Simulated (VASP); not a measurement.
# Br (Pm-3m) in VASP: single point with LDA

Aim: the single point of Br with LDA.

Program: VASP 6.6.1. These are calculated values, not measurements. Logs are shortened: lines on timing, memory, paths and dates and some standing lists are left out, and cuts for length are marked.

**1. The cell of the first run**

Symmetry: Pm-3m, No. 221, cubic system. Conventional cell: a = 4.551 Å, b = 4.551 Å, c = 4.551 Å, α = 90.00°, β = 90.00°, γ = 90.00°. Within 4.2 Å of Br (site symmetry 4/mmm) lie 8 Br at 3.22 Å.

**2. Single point, LDA**

INCAR

```
PREC     = Accurate       # precision mode
ENCUT    = 500            # plane-wave cutoff, eV
EDIFF    = 1E-6           # SCF threshold, eV
ISMEAR   = -1             # smearing method
SIGMA    = 0.05           # smearing width, eV
LREAL    = False          # projectors in reciprocal space
LASPH    = True           # aspherical terms in the spheres
NELM     = 120            # most SCF steps
ALGO     = Normal         # electronic algorithm
ISIF     = 2              # what is computed and relaxed
LWAVE    = False          # write WAVECAR
LCHARG   = True           # write CHGCAR
GGA      = CA             # functional
LELF     = True           # ELF
LVHAR    = True         
NBANDS   = 18             # bands
GGA_COMPAT= False
```

KPOINTS

```
Automatic mesh
0
Gamma
  6 6 6
```

POSCAR

```
Br
1.0
    4.5511963927      0.0000000000      0.0000000000
    0.0000000000      4.5511963927      0.0000000000
    0.0000000000      0.0000000000      4.5511963927
Br
3
Direct
    0.5000000000      0.0000000000      0.0000000000
    0.0000000000      0.5000000000      0.0000000000
    0.0000000000      0.0000000000      0.5000000000
```

Potentials or basis: VASP PAW LDA potentials, release 64 (Br).

The run is started by

```
cat potpaw_LDA.64/Br/POTCAR > POTCAR
mpirun -np 1 vasp_std > vasp.out
```

OUTCAR:

```text
PREC = Accurate
   ENCUT = 500
   EDIFF = 1E-6
   ISMEAR = -1
   LREAL = False
   LASPH = True
   NELM = 120
   ISIF = 2
   GGA = CA

 ion  position               nearest neighbor table
   1  0.500  0.000  0.000-
   2  0.000  0.500  0.000-
   3  0.000  0.000  0.500-

  LATTYP: Found a simple cubic cell.
 ALAT       =     4.5511963927

  Lattice vectors:

 A1 = (   4.5511963927,   0.0000000000,   0.0000000000)
 A2 = (   0.0000000000,   4.5511963927,   0.0000000000)
 A3 = (   0.0000000000,   0.0000000000,   4.5511963927)

Analysis of symmetry for initial positions (statically):
=====================================================================
 Subroutine PRICEL returns:
 Original cell was already a primitive cell.

 Routine SETGRP: Setting up the symmetry group for a
 simple cubic supercell.

 Subroutine GETGRP returns: Found 48 space group operations
 (whereof 48 operations were pure point group operations)
 out of a pool of 48 trial point group operations.

The static configuration has the point symmetry O_h .

Analysis of symmetry for dynamics (positions and initial velocities):
=====================================================================
 Subroutine PRICEL returns:
 Original cell was already a primitive cell.

 Routine SETGRP: Setting up the symmetry group for a
 simple cubic supercell.

 Subroutine GETGRP returns: Found 48 space group operations
 (whereof 48 operations were pure point group operations)
 out of a pool of 48 trial point group operations.

The dynamic configuration has the point symmetry O_h .

 Subroutine INISYM returns: Found 48 space group operations
 (whereof 48 operations are pure point group operations),
 and found     1 'primitive' translations

----------------------------------------------------------------------------------------

                                     Primitive cell

  volume of cell :      94.2707

  direct lattice vectors                    reciprocal lattice vectors
     4.551196393  0.000000000  0.000000000     0.219722445  0.000000000  0.000000000
     0.000000000  4.551196393  0.000000000     0.000000000  0.219722445  0.000000000
     0.000000000  0.000000000  4.551196393     0.000000000  0.000000000  0.219722445

  length of vectors
     4.551196393  4.551196393  4.551196393     0.219722445  0.219722445  0.219722445

  position of ions in fractional coordinates (direct lattice)
     0.500000000  0.000000000  0.000000000
     0.000000000  0.500000000  0.000000000
     0.000000000  0.000000000  0.500000000

  ion indices of the primitive-cell ions
   primitive index   ion index
                 1           1
                 2           2
                 3           3

----------------------------------------------------------------------------------------

 KPOINTS: Automatic mesh

Automatic generation of k-mesh.
 Grid dimensions read from file:
 generate k-points for:    6    6    6

 Generating k-lattice:

  Cartesian coordinates                     Fractional coordinates (reciprocal lattice)
     0.036620408  0.000000000  0.000000000     0.166666667  0.000000000  0.000000000
     0.000000000  0.036620408  0.000000000     0.000000000  0.166666667  0.000000000
     0.000000000  0.000000000  0.036620408     0.000000000  0.000000000  0.166666667

  Length of vectors
     0.036620408  0.036620408  0.036620408

  Shift w.r.t. Gamma in fractional coordinates (k-lattice)
     0.000000000  0.000000000  0.000000000

 Subroutine IBZKPT returns following result:
 ===========================================

 Found     20 irreducible k-points:

 Following reciprocal coordinates:
            Coordinates               Weight
  0.000000  0.000000  0.000000      1.000000
  0.166667  0.000000  0.000000      6.000000
  0.333333  0.000000  0.000000      6.000000
  0.500000  0.000000  0.000000      3.000000
  0.166667  0.166667  0.000000     12.000000
  0.333333  0.166667  0.000000     24.000000
[... 12 lines left out ...]
  0.500000  0.500000  0.333333      6.000000
  0.500000  0.500000  0.500000      1.000000
   k-points           NKPTS =     20   k-points in BZ     NKDIM =     20   number of bands    NBANDS=     18
   number of dos      NEDOS =    301   number of ions     NIONS =      3
   total plane-waves  NPLWV =  46656
   dimension x,y,z NGX =    36 NGY =   36 NGZ =   36
   dimension x,y,z NGXF=    72 NGYF=   72 NGZF=   72
   ions per type =               3
   NGX,Y,Z   is equivalent  to a cutoff of  13.15, 13.15, 13.15 a.u.
   NGXF,Y,Z  is equivalent  to a cutoff of  26.30, 26.30, 26.30 a.u.
 SYSTEM =  unknown system
   PREC   = accura    normal or accurate (medium, high low for compatibility)
   ISTART =      0    job   : 0-new  1-cont  2-samecut
   ICHARG =      2    charge: 1-file 2-atom 10-const
   ISPIN  =      1    spin polarized calculation?
   LNONCOLLINEAR =      F non collinear calculations
   LSORBIT =      F    spin-orbit coupling
   LASPH  =      T    aspherical Exc in radial PAW
   ENCUT  =  500.0 eV  36.75 Ry    6.06 a.u.   8.30  8.30  8.30*2*pi/ulx,y,z
   NELM   =    120;   NELMIN=  2; NELMDL= -5     # of ELM steps
   EDIFF  = 0.1E-05   stopping-criterion for ELM
   LREAL  =      F    real-space projection
   EDIFFG = 0.1E-04   stopping-criterion for IOM
   NSW    =      0    number of steps for IOM
   IBRION =     -1    ionic relax: 0-MD 1-quasi-New 2-CG
   NFREE  =      0    steps in history (QN), initial steepest desc. (CG)
   ISIF   =      2    stress and relaxation
   ISYM   =      2    0-nonsym 1-usesym 2-fastsym
   POTIM  = 0.5000    time-step for ionic-motion
   TEBEG  =    0.0;   TEEND  =   0.0 temperature during run
   PSTRESS=    0.0 pullay stress
   NELECT =      21.0000    total number of electrons
   NUPDOWN=      -1.0000    fix difference up-down
   EMIN   =  10.00;   EMAX   =-10.00  energy-range for DOS
   EFERMI =   0.00;   METHOD = LEGACY
   ISMEAR =    -1;   SIGMA  =   0.05  broadening in eV -4-tet -1-fermi 0-gaus
   EFERMI_NEDOS =   21; number of points for ismear=-14 and -15
   IALGO  =     38    algorithm
   IMIX   =      4    mixing-type and parameters
     AMIX     =   0.40;   BMIX     =  1.00
     AMIX_MAG =   1.60;   BMIX_MAG =  1.00
  volume/ion in A,a.u.               =      31.42       212.06
  Fermi-wavevector in a.u.,A,eV,Ry     =   0.992405  1.875374 13.399943  0.984868
  Thomas-Fermi vector in A             =   2.124215
   LORBIT       =      0    0 simple, 1 ext, 2 COOP (PROOUT), +10 PAW based schemes
   GGA     = CA    functional components
   LHFCALC =     F    Hartree Fock is set to
   AEXX    =    0.0000 exact exchange contribution
   IVDW    =     0    specifies the selected vdW correction
   LEPSILON=     F    determine dielectric tensor
   LRPA    =     F    only Hartree local field effects (RPA)
 non-spin polarized calculation
  energy-cutoff  :      500.00
  volume of cell :       94.27
 maximum number of plane-waves:      2440
 NGX is ok and might be reduce to    36

 number of electron      20.9999997 magnetization

 Free energy of the ion-electron system (eV)
  ---------------------------------------------------
  ext. energy  EPLUGINS =         0.00000000
  ---------------------------------------------------
  free energy    TOTEN  =        -4.71294126 eV

  energy without entropy =       -4.65999283  energy(sigma->0) =       -4.68646705

 E-fermi :   0.4559     XC(G=0):  -8.6762

 val. band max:        0.4539198953   @ k =   0.3333   0.1667   0.1667
 cond. band min:       0.4652940752   @ k =   0.5000   0.3333   0.3333
 fundamental gap:      0.0113741799
 Fermi energy:         0.4559372748

 k-point     1 :       0.0000    0.0000    0.0000
  band No.  band energies     occupation
      1     -14.9399      2.00000
      2     -13.0545      2.00000
      3     -13.0545      2.00000
      4      -3.4303      2.00000
      5      -3.4303      2.00000
      6      -3.4303      2.00000
[... 10 lines left out ...]
     17       9.0723      0.00000
     18       9.0723      0.00000

 k-point     2 :       0.1667    0.0000    0.0000
  band No.  band energies     occupation
      1     -14.8474      2.00000
      2     -13.1916      2.00000
      3     -13.0473      2.00000
      4      -3.3096      2.00000
      5      -3.3096      2.00000
      6      -3.2411      2.00000
[... 10 lines left out ...]
     17       9.2110      0.00000
     18       9.5598      0.00000

 k-point     3 :       0.3333    0.0000    0.0000
  band No.  band energies     occupation
      1     -14.6002      2.00000
      2     -13.5258      2.00000
      3     -13.0327      2.00000
      4      -2.9980      2.00000
      5      -2.9980      2.00000
      6      -2.7005      2.00000
[... 10 lines left out ...]
     17      10.4343      0.00000
     18      10.4788      0.00000

 k-point     4 :       0.5000    0.0000    0.0000
  band No.  band energies     occupation
      1     -14.3921      2.00000
      2     -13.7764      2.00000
      3     -13.0254      2.00000
      4      -2.7678      2.00000
      5      -2.7678      2.00000
      6      -2.0229      2.00000
[... 291 lines left out ...]
      4      -4.4593      2.00000
      5      -3.1994      2.00000
      6      -3.0954      2.00000
[... 10 lines left out ...]
     17      11.0830      0.00000
     18      11.4673      0.00000

 k-point    19 :       0.5000    0.5000    0.3333
  band No.  band energies     occupation
      1     -13.6919      2.00000
      2     -13.6834      2.00000
      3     -13.6834      2.00000
      4      -4.6745      2.00000
      5      -3.3944      2.00000
      6      -3.1177      2.00000
[... 10 lines left out ...]
     17      11.7547      0.00000
     18      11.7547      0.00000

 k-point    20 :       0.5000    0.5000    0.5000
  band No.  band energies     occupation
      1     -13.6702      2.00000
      2     -13.6702      2.00000
      3     -13.6702      2.00000
      4      -4.9415      2.00000
      5      -3.3634      2.00000
      6      -3.3634      2.00000
[... 10 lines left out ...]
     17      12.6295      0.00000
     18      12.6296      0.00000

------------------------ aborting loop because EDIFF is reached ----------------------------------------

  FORCE on cell =-STRESS in cart. coord.  units (eV):
  Direction    XX          YY          ZZ          XY          YZ          ZX
  --------------------------------------------------------------------------------------
  -------------------------------------------------------------------------------------
  Total       -2.0809677     -2.0809677     -2.0809677     -0.0000000      0.0000000     -0.0000000
  in kB      -35.3670785    -35.3670785    -35.3670785     -0.0000000      0.0000000     -0.0000000
  external PRESSURE =     -35.3670785 kB  Pullay stress =       0.0000000 kB

 VOLUME and BASIS-vectors are now :
 -----------------------------------------------------------------------------
  energy-cutoff  :      500.00
  volume of cell :       94.27
      direct lattice vectors                 reciprocal lattice vectors
     4.551196393  0.000000000  0.000000000     0.219722445  0.000000000  0.000000000
     0.000000000  4.551196393  0.000000000     0.000000000  0.219722445  0.000000000
     0.000000000  0.000000000  4.551196393     0.000000000  0.000000000  0.219722445

 POSITION                                       TOTAL-FORCE (eV/Angst)
 -----------------------------------------------------------------------------------
      2.27560      0.00000      0.00000         0.000000      0.000000      0.000000
      0.00000      2.27560      0.00000         0.000000      0.000000      0.000000
      0.00000      0.00000      2.27560         0.000000      0.000000      0.000000
 -----------------------------------------------------------------------------------
    total drift:                                0.000000      0.000000     -0.000000

  FREE ENERGIE OF THE ION-ELECTRON SYSTEM (eV)
  ---------------------------------------------------
  free  energy   TOTEN  =        -4.7129412617 eV

  energy  without entropy=       -4.6599928348  energy(sigma->0) =       -4.68646705
```

It took 24 s on 1 thread of Intel Xeon (Emerald Rapids), shared host; peak memory 0.17 GiB.

Results:

| Quantity | Value |
| --- | --- |
| Free energy | -4.7129 eV |
| Pressure | -3.5 GPa |
| Band gap on the k mesh | zero (an odd number of electrons rules out a gap without spin polarisation) |

Levels at points of the mesh, in eV from the Fermi level:
```
           k point  band 6  band 7  band 8  band 9  band 10  band 11  band 12  band 13  band 14  band 15
(0.00, 0.00, 0.00)   -3.89   -1.02   -1.02   -1.02     0.31     0.31     0.31     4.61     6.99     7.95
(0.50, 0.00, 0.00)   -2.48   -2.10   -1.85   -1.85    -1.53    -0.10    -0.10     7.01     7.73     9.26
(0.50, 0.50, 0.00)   -2.16   -1.96   -1.96   -1.77    -1.77     0.24     0.51     7.74     8.52     9.93
(0.50, 0.50, 0.50)   -3.82   -3.82    0.29    0.29     0.54     0.54     0.54     5.08     9.26     9.26
```

Caveat: the cell stands under tension; an odd number of electrons without spin polarisation forces a metal; a magnetic or distorted state may lie lower.
